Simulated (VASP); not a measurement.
# Ga36H3N37 in VASP: single point with PBE+D3(BJ)

Aim: the single point of Ga36H3N37 with PBE+D3(BJ).

All numbers are computed with VASP 6.6.1; they aren't measurements. Logs are shortened: lines on timing, memory, paths and dates and some standing lists are left out, and cuts for length are marked.

## 1. The cell of the first run

The cell holds a slab with vacuum, 76 atoms: a = 9.567 Å, b = 10.370 Å, c = 21.944 Å, α = 90.00°, β = 90.00°, γ = 90.00°.

## 2. Single point, PBE+D3(BJ)

INCAR

```
SYSTEM = Ga36H3N37
  PREC = Accurate
  ENCUT = 520
  EDIFF = 1E-6
  ISMEAR = 0
  SIGMA = 0.03
  LREAL = Auto
  LASPH = .True.
  NELM = 120
  ALGO = Normal
  ISIF = 2
  LWAVE = .False.
  LCHARG = .False.
  GGA = PE
  IVDW = 12
  NBANDS = 372
  GGA_COMPAT = .False.
  NELMDL = -8
```

KPOINTS

```
regular mesh
0
Gamma
  1 1 1
  0 0 0
```

POSCAR

```
Ga36H3N37
1.0
    9.5670000000      0.0000000000      0.0000000000
    0.0000000000     10.3700000000      0.0000000000
    0.0000000000      0.0000000000     21.9440950296
Ga N H
36 37 3
Direct
    0.1666666700      0.0000000000      0.1139258600
    0.0000000000      0.2500000000      0.1558772400
    0.0002978800      0.0058525500      0.2416947600
    0.1667078300      0.2563546200      0.2811833500
    0.1691350100      0.0028658100      0.3715102200
    0.0003101700      0.2713575500      0.3970731700
    0.1666666700      0.5000000000      0.1139258600
    0.0000000000      0.7500000000      0.1558772400
   -0.0000741600      0.5067769200      0.2414759400
    0.1682671400      0.7570821200      0.2823531900
    0.1656153200      0.5056223100      0.3696217200
    0.0004324800      0.7713449500      0.3957450400
    0.5000000000      0.0000000000      0.1139258600
    0.3333333300      0.2500000000      0.1558772400
    0.3333332500      0.0058998800      0.2416049500
    0.4999565600      0.2563679500      0.2811862000
    0.4975263200      0.0028686900      0.3715111300
    0.3333079200      0.2712262000      0.3974468400
    0.5000000000      0.5000000000      0.1139258600
    0.3333333300      0.7500000000      0.1558772400
    0.3333336100      0.5067579700      0.2411973100
    0.4984011400      0.7570805400      0.2823498300
    0.5010352700      0.5056236300      0.3696284100
    0.3333383000      0.7657871600      0.4074451600
    0.8333333300      0.0000000000      0.1139258600
    0.6666666700      0.2500000000      0.1558772400
    0.6663661400      0.0058567500      0.2416949400
    0.8333352100      0.2570421400      0.2811429400
    0.8333347500      0.0043385200      0.3711421700
    0.6663727100      0.2713870700      0.3970378200
    0.8333333300      0.5000000000      0.1139258600
    0.6666666700      0.7500000000      0.1558772400
    0.6667421200      0.5067809300      0.2414724400
    0.8333349700      0.7568235300      0.2806552600
    0.8333481900      0.5044543800      0.3712812200
    0.6662411500      0.7713587400      0.3957348900
    0.1666666700      0.1885000000      0.1139258600
    0.0000000000      0.4385000000      0.1558772400
   -0.0000333700      0.1931834400      0.2426687200
    0.1669920200      0.4441479000      0.2820736600
    0.1671562400      0.1920704000      0.3687405000
    0.0006901800      0.4457550700      0.4088724000
    0.1666666700      0.6885000000      0.1139258600
    0.0000000000      0.9385000000      0.1558772400
    0.0008991100      0.6936528900      0.2426467100
    0.1669303400      0.9448090300      0.2823184800
    0.1678521300      0.6929394900      0.3683595300
    0.0002884000      0.9453212900      0.4083201100
    0.5000000000      0.1885000000      0.1139258600
    0.3333333300      0.4385000000      0.1558772400
    0.3333403000      0.1932152100      0.2425847100
    0.4996777300      0.4441559900      0.2820771200
    0.4994940000      0.1920853500      0.3687692600
    0.3333297900      0.4466113900      0.4094440100
    0.5000000000      0.6885000000      0.1139258600
    0.3333333300      0.9385000000      0.1558772400
    0.3333318900      0.6933158600      0.2424033000
    0.4997347200      0.9448141800      0.2823184500
    0.4988275300      0.6929495900      0.3683508400
    0.3333335100      0.9448171500      0.4099870200
    0.8333333300      0.1885000000      0.1139258600
    0.6666666700      0.4385000000      0.1558772400
    0.6666927400      0.1931871400      0.2426702800
    0.8333350800      0.4446180600      0.2823357900
    0.8333371500      0.1923185000      0.3686761000
    0.6659768300      0.4457654400      0.4088666500
    0.8333333300      0.6885000000      0.1139258600
    0.6666666700      0.9385000000      0.1558772400
    0.6657730400      0.6936544700      0.2426438500
    0.8333298200      0.9445449700      0.2821874500
    0.8333336900      0.6918135400      0.3680209700
    0.6663736200      0.9453329800      0.4083192800
    0.3333145400      0.6614767600      0.4878351200
    0.3333504400      0.5654054700      0.4707947700
    0.2469854700      0.6756783000      0.5143784000
    0.4195689300      0.6757168200      0.5144217000
```

Potentials or basis: VASP PAW PBE potentials, release 64 (Ga_d, N, H).

The run is started by

```
$ cat potpaw_PBE.64/Ga_d/POTCAR potpaw_PBE.64/N/POTCAR potpaw_PBE.64/H/POTCAR > POTCAR
$ mpirun -np 1 vasp_gam > vasp.out
```

OUTCAR:

```text
SYSTEM = Ga36H3N37
   PREC = Accurate
   ENCUT = 520
   EDIFF = 1E-6
   ISMEAR = 0
   LREAL = Auto
   LASPH = .True.
   NELM = 120
   ISIF = 2
   GGA = PE
   IVDW = 12
   NELMDL = -8
 IVDW          = 12

 ion  position               nearest neighbor table
   1  0.167  0.000  0.114-  56 1.95  44 1.95  37 1.95
   2  0.000  0.250  0.156-  37 1.95  61 1.95  38 1.95  39 1.99
   3  0.000  0.006  0.242-  46 1.93  70 1.94  39 1.94  44 2.01
   4  0.167  0.256  0.281-  51 1.92  39 1.92  40 1.95  41 2.03
   5  0.169  0.003  0.372-  60 1.88  48 1.90  41 1.96  46 2.05
   6  0.000  0.271  0.397-  42 1.83  41 1.90  65 1.90
   7  0.167  0.500  0.114-  50 1.95  38 1.95  43 1.95
   8  0.000  0.750  0.156-  43 1.95  67 1.95  44 1.95  45 1.99
   9  1.000  0.507  0.241-  45 1.94  64 1.94  40 1.94  38 2.01
  10  0.168  0.757  0.282-  57 1.92  45 1.94  46 1.95  47 2.00
  11  0.166  0.506  0.370-  42 1.90  54 1.93  47 1.94  40 2.02
  12  0.000  0.771  0.396-  48 1.83  47 1.89  71 1.90
  13  0.500  0.000  0.114-  56 1.95  68 1.95  49 1.95
  14  0.333  0.250  0.156-  37 1.95  49 1.95  50 1.95  51 1.99
  15  0.333  0.006  0.242-  58 1.93  46 1.93  51 1.94  56 2.01
  16  0.500  0.256  0.281-  51 1.92  63 1.92  52 1.95  53 2.03
  17  0.498  0.003  0.372-  60 1.88  72 1.90  53 1.96  58 2.05
[... 45 lines left out ...]
  63  0.667  0.193  0.243-  16 1.92  28 1.92  27 1.94  26 1.99
  64  0.833  0.445  0.282-   9 1.94  33 1.94  28 1.95  35 2.05
  65  0.833  0.192  0.369-  30 1.90   6 1.90  29 1.95  28 2.03
  66  0.666  0.446  0.409-  30 1.83  35 1.90  23 1.90
  67  0.833  0.688  0.114-  32 1.95   8 1.95  31 1.95
  68  0.667  0.938  0.156-  25 1.95  13 1.95  32 1.95  27 2.01
  69  0.666  0.694  0.243-  34 1.92  22 1.94  33 1.94  32 1.99
  70  0.833  0.945  0.282-  27 1.94   3 1.94  34 1.95  29 2.05
  71  0.833  0.692  0.368-  36 1.90  12 1.90  35 1.94  34 2.03
  72  0.666  0.945  0.408-  36 1.83  29 1.90  17 1.90
  73  0.333  0.661  0.488-  75 1.02  76 1.02  74 1.06  24 2.07
  74  0.333  0.565  0.471-  73 1.06
  75  0.247  0.676  0.514-  73 1.02
  76  0.420  0.676  0.514-  73 1.02

  LATTYP: Found a simple orthorhombic cell.
 ALAT       =     9.5670000000
 B/A-ratio  =     1.0839343577
 C/A-ratio  =     2.2937279220

  Lattice vectors:

 A1 = (   9.5670000000,   0.0000000000,   0.0000000000)
 A2 = (   0.0000000000,  10.3700000000,   0.0000000000)
 A3 = (   0.0000000000,   0.0000000000,  21.9440950296)

Analysis of symmetry for initial positions (statically):
=====================================================================
 Subroutine PRICEL returns:
 Original cell was already a primitive cell.

 Routine SETGRP: Setting up the symmetry group for a
 simple orthorhombic supercell.

 Subroutine GETGRP returns: Found  1 space group operations
 (whereof  1 operations were pure point group operations)
 out of a pool of  8 trial point group operations.

The static configuration has the point symmetry C_1 .

Analysis of symmetry for dynamics (positions and initial velocities):
=====================================================================
 Subroutine PRICEL returns:
 Original cell was already a primitive cell.

 Routine SETGRP: Setting up the symmetry group for a
 simple orthorhombic supercell.

 Subroutine GETGRP returns: Found  1 space group operations
 (whereof  1 operations were pure point group operations)
 out of a pool of  8 trial point group operations.

The dynamic configuration has the point symmetry C_1 .

 Subroutine INISYM returns: Found  1 space group operations
 (whereof  1 operations are pure point group operations),
 and found     1 'primitive' translations

----------------------------------------------------------------------------------------

                                     Primitive cell

[... 181 lines left out ...]

  Length of vectors
     0.104525975  0.096432015  0.045570346

  Shift w.r.t. Gamma in fractional coordinates (k-lattice)
     0.000000000  0.000000000  0.000000000

 Subroutine IBZKPT returns following result:
 ===========================================

 Found      1 irreducible k-points:

 Following reciprocal coordinates:
            Coordinates               Weight
  0.000000  0.000000  0.000000      1.000000
   k-points           NKPTS =      1   k-points in BZ     NKDIM =      1   number of bands    NBANDS=    372
   number of dos      NEDOS =    301   number of ions     NIONS =     76
   total plane-waves  NPLWV = 967680
   dimension x,y,z NGX =    72 NGY =   80 NGZ =  168
   dimension x,y,z NGXF=   144 NGYF=  160 NGZF=  336
   ions per type =              36  37   3
   NGX,Y,Z   is equivalent  to a cutoff of  12.51, 12.83, 12.73 a.u.
   NGXF,Y,Z  is equivalent  to a cutoff of  25.02, 25.65, 25.45 a.u.
 SYSTEM =  Ga36H3N37
   PREC   = accura    normal or accurate (medium, high low for compatibility)
   ISTART =      0    job   : 0-new  1-cont  2-samecut
   ICHARG =      2    charge: 1-file 2-atom 10-const
   ISPIN  =      1    spin polarized calculation?
   LNONCOLLINEAR =      F non collinear calculations
   LSORBIT =      F    spin-orbit coupling
   LASPH  =      T    aspherical Exc in radial PAW
   ENCUT  =  520.0 eV  38.22 Ry    6.18 a.u.  17.79 19.28 40.80*2*pi/ulx,y,z
   NELM   =    120;   NELMIN=  2; NELMDL= -8     # of ELM steps
   EDIFF  = 0.1E-05   stopping-criterion for ELM
   LREAL  =      T    real-space projection
   EDIFFG = 0.1E-04   stopping-criterion for IOM
   NSW    =      0    number of steps for IOM
   IBRION =     -1    ionic relax: 0-MD 1-quasi-New 2-CG
   NFREE  =      0    steps in history (QN), initial steepest desc. (CG)
   ISIF   =      2    stress and relaxation
   ISYM   =      2    0-nonsym 1-usesym 2-fastsym
   POTIM  = 0.5000    time-step for ionic-motion
   TEBEG  =    0.0;   TEEND  =   0.0 temperature during run
   PSTRESS=    0.0 pullay stress
   NELECT =     656.0000    total number of electrons
   NUPDOWN=      -1.0000    fix difference up-down
   EMIN   =  10.00;   EMAX   =-10.00  energy-range for DOS
   EFERMI =   0.00;   METHOD = LEGACY
   ISMEAR =     0;   SIGMA  =   0.03  broadening in eV -4-tet -1-fermi 0-gaus
   EFERMI_NEDOS =   21; number of points for ismear=-14 and -15
   IALGO  =     38    algorithm
   IMIX   =      4    mixing-type and parameters
     AMIX     =   0.40;   BMIX     =  1.00
     AMIX_MAG =   1.60;   BMIX_MAG =  1.00
  volume/ion in A,a.u.               =      28.65       193.31
  Fermi-wavevector in a.u.,A,eV,Ry     =   1.097536  2.074042 16.389373  1.204585
  Thomas-Fermi vector in A             =   2.233898
   LORBIT       =      0    0 simple, 1 ext, 2 COOP (PROOUT), +10 PAW based schemes
   GGA     = PE    functional components
   LHFCALC =     F    Hartree Fock is set to
   AEXX    =    0.0000 exact exchange contribution
   IVDW    =    12    specifies the selected vdW correction
   LEPSILON=     F    determine dielectric tensor
   LRPA    =     F    only Hartree local field effects (RPA)
 non-spin polarized calculation
 Gauss-broadening in eV      SIGMA  =   0.03
  energy-cutoff  :      520.00
  volume of cell :     2177.07
 maximum number of plane-waves:     29305
 NGX is ok and might be reduce to    70
   NGX = 35   NGY = 39   NGZ = 81

 number of electron     655.9999927 magnetization

 Free energy of the ion-electron system (eV)
  ---------------------------------------------------
  ext. energy  EPLUGINS =         0.00000000
  ---------------------------------------------------
  free energy    TOTEN  =      -434.07382082 eV

  energy without entropy =     -434.07382082  energy(sigma->0) =     -434.07382082

 E-fermi :  -0.4887     XC(G=0):  -5.2122

 val. band max:       -0.6983199366   @ k =   0.0000   0.0000   0.0000
 cond. band min:      -0.0040300801   @ k =   0.0000   0.0000   0.0000
 fundamental gap:      0.6942898566
 Fermi energy:        -0.4887191932

 k-point     1 :       0.0000    0.0000    0.0000
  band No.  band energies     occupation
      1     -18.9943      2.00000
      2     -17.0669      2.00000
      3     -16.7806      2.00000
      4     -16.6875      2.00000
      5     -16.6567      2.00000
      6     -16.6445      2.00000
[... 332 lines left out ...]
    339       2.1883      0.00000
    340       2.8596      0.00000
 [bands above 340 left out]

------------------------ aborting loop because EDIFF is reached ----------------------------------------

 Edisp (eV)  -13.87436

 E8    (eV) :    -5.7729

  FORCE on cell =-STRESS in cart. coord.  units (eV):
  Direction    XX          YY          ZZ          XY          YZ          ZX
  --------------------------------------------------------------------------------------
  -------------------------------------------------------------------------------------
  Total      23.96829    -5.31803   -10.97568    -0.00075    -7.07902    -0.00005
  in kB      17.63906    -3.91371    -8.07736    -0.00056    -5.20969    -0.00004
  external pressure =        1.88 kB  Pullay stress =        0.00 kB

 VOLUME and BASIS-vectors are now :
 -----------------------------------------------------------------------------
  energy-cutoff  :      520.00
  volume of cell :     2177.07
      direct lattice vectors                 reciprocal lattice vectors
     9.567000000  0.000000000  0.000000000     0.104525975  0.000000000  0.000000000
     0.000000000 10.370000000  0.000000000     0.000000000  0.096432015  0.000000000
     0.000000000  0.000000000 21.944095030     0.000000000  0.000000000  0.045570346

 POSITION                                       TOTAL-FORCE (eV/Angst)
 -----------------------------------------------------------------------------------
      1.59450      0.00000      2.50000        -0.000642      1.881309      1.558624
      0.00000      2.59250      3.42058        -0.002506     -0.983593     -1.238032
      0.00285      0.06069      5.30377        -0.002226      0.001070      0.004457
      1.59489      2.65840      6.17031        -0.000156      0.001305     -0.016943
      1.61811      0.02972      8.15246         0.006960     -0.014073      0.026364
      0.00297      2.81398      8.71341        -0.003427      0.022706      0.005411
[... 68 lines left out ...]
      2.36291      7.00678     11.28757        -0.001095      0.004834     -0.009467
      4.01402      7.00718     11.28852         0.000490      0.004828     -0.010383
 -----------------------------------------------------------------------------------
    total drift:                               -0.001272     -0.017661     -0.008142

  FREE ENERGIE OF THE ION-ELECTRON SYSTEM (eV)
  ---------------------------------------------------
  free  energy   TOTEN  =      -447.9481807987 eV

  energy  without entropy=     -447.9481807987  energy(sigma->0) =     -447.94818080
```

It took 86 min on 1 thread of Intel Xeon 8259CL, shared host; peak memory 1.7 GiB.

Results:

```yaml
Free_energy: -447.9482 eV
Largest_force: 2.467 eV/Å
Band_gap_on_the_k_mesh: 0.69 eV
Dispersion_energy_per_atom: -0.183 eV
```

Forces in eV/Å, atoms in the order of the input:
```
Ga  -0.001  1.881  1.559
Ga  -0.003 -0.984 -1.238
Ga  -0.002  0.001  0.004
Ga   0.000  0.001 -0.017
Ga   0.007 -0.014  0.026
Ga  -0.003  0.023  0.005
Ga  -0.005  1.931  1.535
Ga   0.040 -0.966 -1.196
Ga   0.000  0.006  0.002
Ga   0.001  0.002 -0.004
Ga  -0.001  0.000  0.020
Ga   0.004  0.026  0.008
Ga   0.001  1.881  1.559
Ga   0.000 -0.983 -1.247
Ga   0.000  0.000  0.006
Ga   0.000  0.000 -0.015
Ga  -0.006 -0.012  0.026
Ga   0.002  0.020  0.000
Ga   0.005  1.931  1.535
Ga   0.000 -0.961 -1.202
Ga   0.000  0.005  0.001
Ga  -0.001  0.003 -0.004
Ga   0.004  0.001  0.018
Ga   0.001  0.032  0.000
Ga   0.000  1.880  1.548
Ga   0.002 -0.984 -1.238
Ga   0.002  0.001  0.004
Ga   0.000  0.004 -0.011
Ga  -0.001 -0.010  0.026
Ga   0.000  0.021  0.012
Ga   0.000  1.922  1.546
Ga  -0.039 -0.966 -1.196
Ga   0.000  0.005  0.004
Ga   0.000  0.003 -0.012
Ga  -0.003  0.002  0.021
Ga  -0.005  0.026  0.009
N   -0.001 -0.598  0.411
N    0.001 -0.315 -0.725
N    0.002  0.002  0.010
N    0.000 -0.004 -0.007
N    0.001  0.002  0.018
N    0.002 -0.024 -0.008
N   -0.002 -0.645  0.384
N    0.006 -0.305 -0.752
N   -0.002 -0.001  0.005
N    0.001  0.002 -0.012
N   -0.008 -0.012  0.003
N   -0.001 -0.013 -0.014
N    0.001 -0.598  0.411
N    0.000 -0.328 -0.759
N   -0.001  0.002  0.009
N   -0.001 -0.004 -0.008
N   -0.002  0.001  0.011
N   -0.002 -0.024 -0.004
N    0.002 -0.645  0.384
N    0.000 -0.305 -0.778
N    0.000 -0.001  0.006
N   -0.001  0.001 -0.012
N    0.006 -0.013  0.005
N   -0.001  0.006 -0.018
N    0.000 -0.590  0.414
N   -0.001 -0.315 -0.725
N   -0.001  0.002  0.011
N    0.000 -0.003 -0.007
N    0.002 -0.003  0.008
N    0.000 -0.022 -0.009
N    0.000 -0.640  0.401
N   -0.006 -0.305 -0.752
N    0.002 -0.001  0.006
N    0.000  0.002 -0.011
N    0.001 -0.010  0.009
N    0.002 -0.015 -0.014
N    0.001 -0.015  0.041
H    0.000 -0.003 -0.006
H   -0.001  0.005 -0.009
H    0.000  0.005 -0.010
```

Caveat: the k points lie up to 0.66 Å⁻¹ apart; there is no dipole correction, which matters where the two faces differ; semilocal functionals underestimate gaps, and a narrow one can read as zero.
